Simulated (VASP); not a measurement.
# MgS (R3m) in VASP: a series of runs

Runs on MgS. Level: LDA. Tasks: single point, relaxation of the atoms.

Everything below comes from runs of VASP 6.6.1. Logs are shortened: lines on timing, memory, paths and dates and some standing lists are left out, and cuts for length are marked.

## (1) The cell of the first run

Symmetry: R3m, No. 160, trigonal system. Conventional cell: a = 3.967 Å, b = 3.967 Å, c = 9.592 Å, α = 90.00°, β = 90.00°, γ = 120.00°. Within 3.2 Å of Mg (site symmetry 3m) lie 4 S at 2.41 to 2.42 Å. Within 3.2 Å of S (site symmetry 3m) lie 4 Mg at 2.41 to 2.42 Å.

## (2) Single point, LDA

File INCAR:

```
ALGO = Normal
EDIFF = 1E-6
ENCUT = 600
GGA = CA
GGA_COMPAT = F
ISIF = 2
ISMEAR = 0
LASPH = T
LCHARG = F
LREAL = F
LWAVE = F
NBANDS = 11
NELM = 120
PREC = Accurate
SIGMA = 0.01
```

File KPOINTS:

```
k-points
0
Gamma
  6 6 6
```

File POSCAR:

```
MgS
1.0
   -0.0242659762      2.7810931390      2.7810931390
    2.7810931390     -0.0242659762      2.7810931390
    2.7810931390      2.7810931390     -0.0242659762
Mg S
1 1
Direct
   -0.0008703982     -0.0008703982     -0.0008703982
    0.2508703982      0.2508703982      0.2508703982
```

Potentials or basis: VASP PAW LDA potentials, release 64 (Mg, S).

Run with:

```sh
cat potpaw_LDA.64/Mg/POTCAR potpaw_LDA.64/S/POTCAR > POTCAR
mpirun -np 1 vasp_std > vasp.out
```

OUTCAR:

```text
EDIFF = 1E-6
   ENCUT = 600
   GGA = CA
   ISIF = 2
   ISMEAR = 0
   LASPH = T
   LREAL = F
   NELM = 120
   PREC = Accurate

 ion  position               nearest neighbor table
   1  0.999  0.999  0.999-   2 2.41   2 2.42   2 2.42   2 2.42
   2  0.251  0.251  0.251-   1 2.41   1 2.42   1 2.42   1 2.42

  LATTYP: Found a trigonal (rhomboedric) cell.
 ALAT       =     3.9331344921
 COS(alpha) =     0.4912559625

  Lattice vectors:

 A1 = (  -0.0242659762,   2.7810931390,   2.7810931390)
 A2 = (   2.7810931390,  -0.0242659762,   2.7810931390)
 A3 = (   2.7810931390,   2.7810931390,  -0.0242659762)

Analysis of symmetry for initial positions (statically):
=====================================================================
 Subroutine PRICEL returns:
 Original cell was already a primitive cell.

 Routine SETGRP: Setting up the symmetry group for a
 trigonal (rhombohedral) supercell.

 Subroutine GETGRP returns: Found  6 space group operations
 (whereof  6 operations were pure point group operations)
 out of a pool of 12 trial point group operations.

The static configuration has the point symmetry C_3v.

Analysis of symmetry for dynamics (positions and initial velocities):
=====================================================================
 Subroutine PRICEL returns:
 Original cell was already a primitive cell.

 Routine SETGRP: Setting up the symmetry group for a
 trigonal (rhombohedral) supercell.

 Subroutine GETGRP returns: Found  6 space group operations
 (whereof  6 operations were pure point group operations)
 out of a pool of 12 trial point group operations.

The dynamic configuration has the point symmetry C_3v.

 Subroutine INISYM returns: Found  6 space group operations
 (whereof  6 operations are pure point group operations),
 and found     1 'primitive' translations

----------------------------------------------------------------------------------------

                                     Primitive cell

  volume of cell :      43.5837

  direct lattice vectors                    reciprocal lattice vectors
    -0.024265976  2.781093139  2.781093139    -0.177449334  0.179011268  0.179011268
     2.781093139 -0.024265976  2.781093139     0.179011268 -0.177449334  0.179011268
     2.781093139  2.781093139 -0.024265976     0.179011268  0.179011268 -0.177449334

  length of vectors
     3.933134492  3.933134492  3.933134492     0.309157459  0.309157459  0.309157459

  position of ions in fractional coordinates (direct lattice)
     0.999129602  0.999129602  0.999129602
     0.250870398  0.250870398  0.250870398

  ion indices of the primitive-cell ions
   primitive index   ion index
                 1           1
                 2           2

----------------------------------------------------------------------------------------

 KPOINTS: k-points

Automatic generation of k-mesh.
 Grid dimensions read from file:
 generate k-points for:    6    6    6

 Generating k-lattice:

  Cartesian coordinates                     Fractional coordinates (reciprocal lattice)
    -0.029574889  0.029835211  0.029835211     0.166666667  0.000000000  0.000000000
     0.029835211 -0.029574889  0.029835211     0.000000000  0.166666667  0.000000000
     0.029835211  0.029835211 -0.029574889     0.000000000  0.000000000  0.166666667

  Length of vectors
     0.051526243  0.051526243  0.051526243

  Shift w.r.t. Gamma in fractional coordinates (k-lattice)
     0.000000000  0.000000000  0.000000000

 Subroutine IBZKPT returns following result:
 ===========================================

 Found     32 irreducible k-points:

 Following reciprocal coordinates:
            Coordinates               Weight
  0.000000  0.000000  0.000000      1.000000
  0.166667  0.000000 -0.000000      6.000000
  0.333333 -0.000000 -0.000000      6.000000
  0.500000  0.000000  0.000000      3.000000
  0.166667  0.166667 -0.000000      6.000000
  0.333333  0.166667 -0.000000     12.000000
[... 16 lines left out ...]
  0.500000  0.500000  0.166667      6.000000
 -0.333333  0.500000  0.166667     12.000000
 [... further k-points ...]
   k-points           NKPTS =     32   k-points in BZ     NKDIM =     32   number of bands    NBANDS=     11
   number of dos      NEDOS =    301   number of ions     NIONS =      2
   total plane-waves  NPLWV =  32768
   dimension x,y,z NGX =    32 NGY =   32 NGZ =   32
   dimension x,y,z NGXF=    64 NGYF=   64 NGZF=   64
   ions per type =               1   1
   NGX,Y,Z   is equivalent  to a cutoff of  13.53, 13.53, 13.53 a.u.
   NGXF,Y,Z  is equivalent  to a cutoff of  27.05, 27.05, 27.05 a.u.
 SYSTEM =  unknown system
   PREC   = accura    normal or accurate (medium, high low for compatibility)
   ISTART =      0    job   : 0-new  1-cont  2-samecut
   ICHARG =      2    charge: 1-file 2-atom 10-const
   ISPIN  =      1    spin polarized calculation?
   LNONCOLLINEAR =      F non collinear calculations
   LSORBIT =      F    spin-orbit coupling
   LASPH  =      T    aspherical Exc in radial PAW
   ENCUT  =  600.0 eV  44.10 Ry    6.64 a.u.   7.86  7.86  7.86*2*pi/ulx,y,z
   NELM   =    120;   NELMIN=  2; NELMDL= -5     # of ELM steps
   EDIFF  = 0.1E-05   stopping-criterion for ELM
   LREAL  =      F    real-space projection
   EDIFFG = 0.1E-04   stopping-criterion for IOM
   NSW    =      0    number of steps for IOM
   IBRION =     -1    ionic relax: 0-MD 1-quasi-New 2-CG
   NFREE  =      0    steps in history (QN), initial steepest desc. (CG)
   ISIF   =      2    stress and relaxation
   ISYM   =      2    0-nonsym 1-usesym 2-fastsym
   POTIM  = 0.5000    time-step for ionic-motion
   TEBEG  =    0.0;   TEEND  =   0.0 temperature during run
   PSTRESS=    0.0 pullay stress
   NELECT =       8.0000    total number of electrons
   NUPDOWN=      -1.0000    fix difference up-down
   EMIN   =  10.00;   EMAX   =-10.00  energy-range for DOS
   EFERMI =   0.00;   METHOD = LEGACY
   ISMEAR =     0;   SIGMA  =   0.01  broadening in eV -4-tet -1-fermi 0-gaus
   EFERMI_NEDOS =   21; number of points for ismear=-14 and -15
   IALGO  =     38    algorithm
   IMIX   =      4    mixing-type and parameters
     AMIX     =   0.40;   BMIX     =  1.00
     AMIX_MAG =   1.60;   BMIX_MAG =  1.00
  volume/ion in A,a.u.               =      21.79       147.06
  Fermi-wavevector in a.u.,A,eV,Ry     =   0.930387  1.758176 11.777474  0.865620
  Thomas-Fermi vector in A             =   2.056770
   LORBIT       =      0    0 simple, 1 ext, 2 COOP (PROOUT), +10 PAW based schemes
   GGA     = CA    functional components
   LHFCALC =     F    Hartree Fock is set to
   AEXX    =    0.0000 exact exchange contribution
   IVDW    =     0    specifies the selected vdW correction
   LEPSILON=     F    determine dielectric tensor
   LRPA    =     F    only Hartree local field effects (RPA)
 non-spin polarized calculation
 Gauss-broadening in eV      SIGMA  =   0.01
  energy-cutoff  :      600.00
  volume of cell :       43.58
 maximum number of plane-waves:      1470
   NGX = 15   NGY = 15   NGZ = 15

 number of electron       7.9999999 magnetization

 Free energy of the ion-electron system (eV)
  ---------------------------------------------------
  ext. energy  EPLUGINS =         0.00000000
  ---------------------------------------------------
  free energy    TOTEN  =        -9.39253752 eV

  energy without entropy =       -9.39253752  energy(sigma->0) =       -9.39253752

 E-fermi :   1.3144     XC(G=0):  -8.9153

 val. band max:        1.2083378801   @ k =   0.0000   0.0000   0.0000
 cond. band min:       4.5488214515   @ k =   0.0000   0.0000   0.0000
 fundamental gap:      3.3404835714
 Fermi energy:         1.3143727796

 k-point     1 :       0.0000    0.0000    0.0000
  band No.  band energies     occupation
      1     -10.2210      2.00000
      2       1.1283      2.00000
      3       1.1283      2.00000
      4       1.2083      2.00000
      5       4.5488      0.00000
      6       8.9645      0.00000
      7       8.9645      0.00000
      8       9.1458      0.00000
      9      11.9797      0.00000
     10      11.9797      0.00000
     11      14.8365      0.00000

 k-point     2 :       0.1667    0.0000   -0.0000
  band No.  band energies     occupation
      1     -10.0548      2.00000
      2      -0.0089      2.00000
      3       1.0381      2.00000
      4       1.1021      2.00000
      5       5.5879      0.00000
      6       8.7550      0.00000
      7       9.2300      0.00000
      8       9.3752      0.00000
      9      11.3244      0.00000
     10      11.3893      0.00000
     11      13.8537      0.00000

 k-point     3 :       0.3333   -0.0000   -0.0000
  band No.  band energies     occupation
      1      -9.6794      2.00000
      2      -1.5547      2.00000
      3       0.8752      2.00000
      4       0.9256      2.00000
      5       6.2325      0.00000
      6       8.9480      0.00000
      7       9.0430      0.00000
      8       9.2958      0.00000
      9      12.2672      0.00000
     10      12.4319      0.00000
     11      13.2273      0.00000

 k-point     4 :       0.5000    0.0000    0.0000
  band No.  band energies     occupation
      1      -9.4628      2.00000
      2      -2.2069      2.00000
      3       0.8011      2.00000
      4       0.8453      2.00000
      5       6.1873      0.00000
      6       8.6472      0.00000
      7       8.7439      0.00000
      8       9.7131      0.00000
      9      14.0265      0.00000
     10      14.3180      0.00000
     11      14.4853      0.00000
[... 239 lines left out ...]
 k-point    22 :      -0.1667    0.3333    0.1667
  band No.  band energies     occupation
      1      -9.4201      2.00000
      2      -1.4515      2.00000
      3      -0.2680      2.00000
      4       0.4196      2.00000
      5       6.6959      0.00000
      6       8.2085      0.00000
      7       8.6248      0.00000
      8      10.9736      0.00000
      9      11.8632      0.00000
     10      14.6783      0.00000
     11      15.5485      0.00000

 k-point    23 :       0.5000    0.5000    0.1667
  band No.  band energies     occupation
      1      -9.2698      2.00000
      2      -1.6323      2.00000
      3      -0.3024      2.00000
      4       0.1725      2.00000
      5       5.4997      0.00000
      6       7.4604      0.00000
      7      10.5989      0.00000
      8      11.4861      0.00000
      9      13.0377      0.00000
     10      14.9014      0.00000
     11      15.9276      0.00000

 k-point    24 :      -0.3333    0.5000    0.1667
  band No.  band energies     occupation
      1      -9.1998      2.00000
      2      -1.5175      2.00000
      3      -0.5279      2.00000
      4      -0.2114      2.00000
      5       5.9391      0.00000
      6       7.9129      0.00000
      7      10.4715      0.00000
      8      10.6289      0.00000
      9      13.7353      0.00000
     10      15.0718      0.00000
     11      15.1559      0.00000

 [... further k-points ...]
[... 5 lines left out ...]
  --------------------------------------------------------------------------------------
  -------------------------------------------------------------------------------------
  Total       -0.0201459     -0.0201459     -0.0201459      0.0683633      0.0683633      0.0683633
  in kB       -0.7405817     -0.7405817     -0.7405817      2.5131019      2.5131019      2.5131019
  external PRESSURE =      -0.7405817 kB  Pullay stress =       0.0000000 kB

 VOLUME and BASIS-vectors are now :
 -----------------------------------------------------------------------------
  energy-cutoff  :      600.00
  volume of cell :       43.58
      direct lattice vectors                 reciprocal lattice vectors
    -0.024265976  2.781093139  2.781093139    -0.177449334  0.179011268  0.179011268
     2.781093139 -0.024265976  2.781093139     0.179011268 -0.177449334  0.179011268
     2.781093139  2.781093139 -0.024265976     0.179011268  0.179011268 -0.177449334

 POSITION                                       TOTAL-FORCE (eV/Angst)
 -----------------------------------------------------------------------------------
      5.53310      5.53310      5.53310        -0.001690     -0.001690     -0.001690
      1.38930      1.38930      1.38930         0.001690      0.001690      0.001690
 -----------------------------------------------------------------------------------
    total drift:                               -0.000100     -0.000100     -0.000100

  FREE ENERGIE OF THE ION-ELECTRON SYSTEM (eV)
  ---------------------------------------------------
  free  energy   TOTEN  =        -9.3925375157 eV

  energy  without entropy=       -9.3925375157  energy(sigma->0) =       -9.39253752
```

It took 7.6 s on 1 thread of Intel Xeon (Emerald Rapids), shared host; peak memory 0.16 GiB.

What came out:

```yaml
Free_energy: -9.3925 eV
Pressure: -0.1 GPa
Band_gap_on_the_k_mesh: 3.34 eV
```

Forces on the atoms (eV/Å):
```
Mg  -0.002 -0.002 -0.002
S    0.002  0.002  0.002
```

Stress tensor (GPa, compression positive):
```
-0.07  0.25  0.25
 0.25 -0.07  0.25
 0.25  0.25 -0.07
```

[end of part 1 of 2]
